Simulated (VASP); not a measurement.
# ZnS7 (F-43m) in VASP: relaxation of cell and atoms with PBE

Aim: the relaxation of cell and atoms of ZnS7 with PBE.

Program: VASP 6.6.1. These are calculated values, not measurements. Logs are shortened: lines on timing, memory, paths and dates and some standing lists are left out, and cuts for length are marked.

### 1 The cell of the first run

Symmetry: F-43m, No. 216, cubic system. Conventional cell: a = 9.085 Å, b = 9.085 Å, c = 9.085 Å, α = 90.00°, β = 90.00°, γ = 90.00°. Zn (site symmetry -43m) has 18 S at 3.36 to 4.54 Å within 4.6 Å. Within 2.4 Å of S (site symmetry 2mm) lie 4 S at 1.82 Å. Within 4.6 Å of S (site symmetry -43m) lie 12 S at 3.36 Å and 6 Zn at 4.54 Å.

The cell was generated, and may not be a known phase.

### 2 Relaxation of cell and atoms, PBE

Contents of INCAR:

```
ALGO = Normal
EDIFF = 1E-7
EDIFFG = -0.08
ENCUT = 500
GGA = PE
GGA_COMPAT = F
IBRION = 2
ISIF = 3
ISMEAR = 0
LASPH = T
LCHARG = F
LREAL = F
LWAVE = F
NELM = 120
NELMIN = 4
NSW = 36
PREC = Accurate
SIGMA = 0.2
```

Contents of KPOINTS:

```
k-points
0
Gamma
  3 3 3
```

Contents of POSCAR:

```
ZnS7
1.0
    0.0000000000      4.5427225600      4.5427225600
    4.5427225600      0.0000000000      4.5427225600
    4.5427225600      4.5427225600      0.0000000000
Zn S
1 7
Direct
    0.2500000000      0.2500000000      0.2500000000
    0.1418821600      0.8581178400      0.8581178400
    0.8581178400      0.1418821600      0.1418821600
    0.8581178400      0.1418821600      0.8581178400
    0.1418821600      0.8581178400      0.1418821600
    0.8581178400      0.8581178400      0.1418821600
    0.1418821600      0.1418821600      0.8581178400
    0.7500000000      0.7500000000      0.7500000000
```

Potentials or basis: VASP PAW PBE potentials, release 64 (Zn, S).

Command:

```bash
$ cat potpaw_PBE.64/Zn/POTCAR potpaw_PBE.64/S/POTCAR > POTCAR
$ mpirun -np 1 vasp_std > vasp.out
```

OUTCAR:

```text
EDIFF = 1E-7
   EDIFFG = -0.08
   ENCUT = 500
   GGA = PE
   IBRION = 2
   ISIF = 3
   ISMEAR = 0
   LASPH = T
   LREAL = F
   NELM = 120
   NELMIN = 4
   NSW = 36
   PREC = Accurate

 ion  position               nearest neighbor table
   1  0.250  0.250  0.250-
   2  0.142  0.858  0.858-   4 1.82   5 1.82   6 1.82   7 1.82   3 2.58
   3  0.858  0.142  0.142-   4 1.82   5 1.82   6 1.82   7 1.82   2 2.58
   4  0.858  0.142  0.858-   2 1.82   3 1.82   6 1.82   7 1.82   5 2.58
   5  0.142  0.858  0.142-   2 1.82   3 1.82   6 1.82   7 1.82   4 2.58
   6  0.858  0.858  0.142-   2 1.82   3 1.82   4 1.82   5 1.82   7 2.58
   7  0.142  0.142  0.858-   2 1.82   3 1.82   4 1.82   5 1.82   6 2.58
   8  0.750  0.750  0.750-

  LATTYP: Found a face centered cubic cell.
 ALAT       =     9.0854451200

  Lattice vectors:

 A1 = (   0.0000000000,   4.5427225600,   4.5427225600)
 A2 = (   4.5427225600,   0.0000000000,   4.5427225600)
 A3 = (   4.5427225600,   4.5427225600,   0.0000000000)

Analysis of symmetry for initial positions (statically):
=====================================================================
 Subroutine PRICEL returns:
 Original cell was already a primitive cell.

 Routine SETGRP: Setting up the symmetry group for a
 face centered cubic supercell.

 Subroutine GETGRP returns: Found 24 space group operations
 (whereof 24 operations were pure point group operations)
 out of a pool of 48 trial point group operations.

The static configuration has the point symmetry T_d .

Analysis of symmetry for dynamics (positions and initial velocities):
=====================================================================
 Subroutine PRICEL returns:
 Original cell was already a primitive cell.

 Routine SETGRP: Setting up the symmetry group for a
 face centered cubic supercell.

 Subroutine GETGRP returns: Found 24 space group operations
 (whereof 24 operations were pure point group operations)
 out of a pool of 48 trial point group operations.

The dynamic configuration has the point symmetry T_d .

 Subroutine INISYM returns: Found 24 space group operations
 (whereof 24 operations are pure point group operations),
 and found     1 'primitive' translations

----------------------------------------------------------------------------------------
[... 73 lines left out ...]
   NGXF,Y,Z  is equivalent  to a cutoff of  24.84, 24.84, 24.84 a.u.
 SYSTEM =  unknown system
   PREC   = accura    normal or accurate (medium, high low for compatibility)
   ISTART =      0    job   : 0-new  1-cont  2-samecut
   ICHARG =      2    charge: 1-file 2-atom 10-const
   ISPIN  =      1    spin polarized calculation?
   LNONCOLLINEAR =      F non collinear calculations
   LSORBIT =      F    spin-orbit coupling
   LASPH  =      T    aspherical Exc in radial PAW
   ENCUT  =  500.0 eV  36.75 Ry    6.06 a.u.  11.71 11.71 11.71*2*pi/ulx,y,z
   NELM   =    120;   NELMIN=  4; NELMDL= -5     # of ELM steps
   EDIFF  = 0.1E-06   stopping-criterion for ELM
   LREAL  =      F    real-space projection
   EDIFFG = -.8E-01   stopping-criterion for IOM
   NSW    =     36    number of steps for IOM
   IBRION =      2    ionic relax: 0-MD 1-quasi-New 2-CG
   NFREE  =      1    steps in history (QN), initial steepest desc. (CG)
   ISIF   =      3    stress and relaxation
   ISYM   =      2    0-nonsym 1-usesym 2-fastsym
   POTIM  = 0.5000    time-step for ionic-motion
   TEBEG  =    0.0;   TEEND  =   0.0 temperature during run
   PSTRESS=    0.0 pullay stress
   NELECT =      54.0000    total number of electrons
   NUPDOWN=      -1.0000    fix difference up-down
   EMIN   =  10.00;   EMAX   =-10.00  energy-range for DOS
   EFERMI =   0.00;   METHOD = LEGACY
   ISMEAR =     0;   SIGMA  =   0.20  broadening in eV -4-tet -1-fermi 0-gaus
   EFERMI_NEDOS =   21; number of points for ismear=-14 and -15
   IALGO  =     38    algorithm
   IMIX   =      4    mixing-type and parameters
     AMIX     =   0.40;   BMIX     =  1.00
     AMIX_MAG =   1.60;   BMIX_MAG =  1.00
  volume/ion in A,a.u.               =      23.44       158.16
  Fermi-wavevector in a.u.,A,eV,Ry     =   1.081135  2.043049 15.903205  1.168853
  Thomas-Fermi vector in A             =   2.217144
   LORBIT       =      0    0 simple, 1 ext, 2 COOP (PROOUT), +10 PAW based schemes
   GGA     = PE    functional components
   LHFCALC =     F    Hartree Fock is set to
   AEXX    =    0.0000 exact exchange contribution
   IVDW    =     0    specifies the selected vdW correction
   LEPSILON=     F    determine dielectric tensor
   LRPA    =     F    only Hartree local field effects (RPA)
 conjugate gradient relaxation of ions
 non-spin polarized calculation
 Gauss-broadening in eV      SIGMA  =   0.20
  energy-cutoff  :      500.00
  volume of cell :      187.49
 maximum number of plane-waves:      4778
   NGX = 23   NGY = 23   NGZ = 23

--------------------------------------- Ionic step        1  -------------------------------------------

 number of electron      54.0000008 magnetization

 Free energy of the ion-electron system (eV)
  ---------------------------------------------------
  ext. energy  EPLUGINS =         0.00000000
  ---------------------------------------------------
  free energy    TOTEN  =         0.60397836 eV

  energy without entropy =        0.73823616  energy(sigma->0) =        0.67110726

------------------------ aborting loop because EDIFF is reached ----------------------------------------

  FORCE on cell =-STRESS in cart. coord.  units (eV):
  Direction    XX          YY          ZZ          XY          YZ          ZX
  --------------------------------------------------------------------------------------
  -------------------------------------------------------------------------------------
  Total       61.6743070     61.6743070     61.6743070      0.0000000     -0.0000000     -0.0000000
  in kB      527.0310763    527.0310763    527.0310763      0.0000000     -0.0000000     -0.0000000
  external PRESSURE =     527.0310763 kB  Pullay stress =       0.0000000 kB
[... 257 lines left out ...]
     31      -1.1597      0.20922
     32      -1.0609      0.05064

[... ionic steps 4 to 17 ...]

--------------------------------------- Ionic step       18  -------------------------------------------

 number of electron      53.9999986 magnetization

------------------------ aborting loop because EDIFF is reached ----------------------------------------
[... 226 lines left out ...]
--------------------------------------- Ionic step       20  -------------------------------------------

 number of electron      54.0000005 magnetization

 Free energy of the ion-electron system (eV)
  ---------------------------------------------------
  ext. energy  EPLUGINS =         0.00000000
  ---------------------------------------------------
  free energy    TOTEN  =       -21.10771077 eV

  energy without entropy =      -20.96112121  energy(sigma->0) =      -21.03441599

 E-fermi :   4.8064     XC(G=0):  -9.9227

 val. band max:        4.5492929040   @ k =   0.3333   0.3333   0.0000
 cond. band min:       4.8602076087   @ k =  -0.3333   0.3333   0.0000
 fundamental gap:      0.3109147046
 Fermi energy:         4.8063591793
[... 173 lines left out ...]
  FREE ENERGIE OF THE ION-ELECTRON SYSTEM (eV)
  ---------------------------------------------------
  free  energy   TOTEN  =       -21.1077107709 eV

  energy  without entropy=      -20.9611212095  energy(sigma->0) =      -21.03441599

 reached required accuracy - stopping structural energy minimisation
```

CONTCAR:

```text
ZnS7
   1.00000000000000
     0.0000000000000000    4.2792340849482482    4.2792340849482482
     4.2792340849482482   -0.0000000000000000    4.2792340849482482
     4.2792340849482482    4.2792340849482482   -0.0000000000000000
  Zn              S
     1     7
Direct
     0.2500000000000000    0.2500000000000000    0.2500000000000000
     0.2031618955483118    0.7968381044516882    0.7968381044516882
     0.7968381044516882    0.2031618955483118    0.2031618955483118
     0.7968381044516882    0.2031618955483118    0.7968381044516882
     0.2031618955483118    0.7968381044516882    0.2031618955483117
     0.7968381044516882    0.7968381044516882    0.2031618955483118
     0.2031618955483118    0.2031618955483118    0.7968381044516882
     0.7500000000000000    0.7500000000000000    0.7500000000000000

  0.00000000E+00  0.00000000E+00  0.00000000E+00
  0.00000000E+00  0.00000000E+00  0.00000000E+00
  0.00000000E+00  0.00000000E+00  0.00000000E+00
  0.00000000E+00  0.00000000E+00  0.00000000E+00
  0.00000000E+00  0.00000000E+00  0.00000000E+00
  0.00000000E+00  0.00000000E+00  0.00000000E+00
  0.00000000E+00  0.00000000E+00  0.00000000E+00
  0.00000000E+00  0.00000000E+00  0.00000000E+00
```

Wall time 16 min (1 thread of Intel Xeon (Emerald Rapids), shared host); peak memory 0.34 GiB.

Results:

| Property | Result |
| --- | --- |
| Free energy | -21.1077 eV |
| Relaxed volume | 19.59 Å³/atom |
| Relaxed cell | a = 6.052 Å, b = 6.052 Å, c = 6.052 Å, α = 60.00°, β = 60.00°, γ = 60.00° |
| Space group after relaxing (to 0.1 Å) | F-43m (No. 216) |
| Energy gained by relaxing | 2714.0 meV/atom |
| Ionic steps | 20 |
| Pressure after relaxing | -0.1 GPa |
| Largest force after relaxing | 0.023 eV/Å |
| Band gap on the k mesh | zero (bands 27 and 28 overlap by 1.20 eV) |

Forces on the atoms (eV/Å):
```
Zn   0.000  0.000  0.000
S   -0.023  0.000  0.000
S    0.023  0.000  0.000
S    0.000 -0.023  0.000
S    0.000  0.023  0.000
S    0.000  0.000 -0.023
S    0.000  0.000  0.023
S    0.000  0.000  0.000
```

The path:
| step | energy change (eV) | largest force (eV/Å) | pressure (GPa) | volume (Å³) |
| --- | --- | --- | --- | --- |
| 1 | 0.0000 | 25.5531 | 52.70 | 187.49 |
| 2 | -6.9360 | 0.8459 | -3.44 | 484.13 |
| 3 | -6.9853 | 0.8012 | -3.48 | 476.17 |
| 4 | -7.0428 | 0.7535 | -3.54 | 468.07 |
| 5 | -12.3714 | 1.1313 | -7.67 | 306.71 |
| 6 | -18.6173 | 1.7765 | -8.44 | 242.23 |
| 7 | -20.8192 | 0.1402 | -3.72 | 213.69 |
| 8 | -20.8404 | 0.9232 | -0.76 | 205.90 |
| 9 | -20.8829 | 0.3823 | -2.27 | 209.51 |
| 10 | -20.8829 | 0.4461 | -2.09 | 209.05 |
| 11 | -21.0338 | 0.5687 | -1.64 | 200.65 |
| 12 | -21.3628 | 0.9788 | 0.69 | 176.82 |
| 13 | -20.7595 | 1.9741 | 13.52 | 134.96 |
| 14 | -21.3636 | 1.3217 | 2.75 | 167.09 |
| 15 | -21.4345 | 1.1686 | 2.53 | 165.21 |
| 16 | -21.5902 | 0.7629 | 2.07 | 159.67 |
| 17 | -21.6791 | 0.2046 | 2.09 | 148.97 |
| 18 | -21.6817 | 0.2507 | 2.02 | 150.18 |
| 19 | -21.7004 | 0.1720 | 1.25 | 152.36 |
| 20 | -21.7117 | 0.0227 | -0.14 | 156.72 |

Final structure:
```xyz
8
Lattice="0.0000 4.2792 4.2792 4.2792 0.0000 4.2792 4.2792 4.2792 0.0000" Properties=species:S:1:pos:R:3 pbc="T T T"
Zn    2.1396    2.1396    2.1396
S     6.8197    4.2792    4.2792
S     1.7388    4.2792    4.2792
S     4.2792    6.8197    4.2792
S     4.2792    1.7388    4.2792
S     4.2792    4.2792    6.8197
S     4.2792    4.2792    1.7388
S     6.4189    6.4189    6.4189
```

Caveat: the k points lie up to 0.42 Å⁻¹ apart in the final cell, too coarse for converged energies and pressures of a metal; the volume moved by over 15 % at a fixed basis, so the end points are rough.

The gap in the log of VASP goes by the Fermi energy; the results here count the filled bands.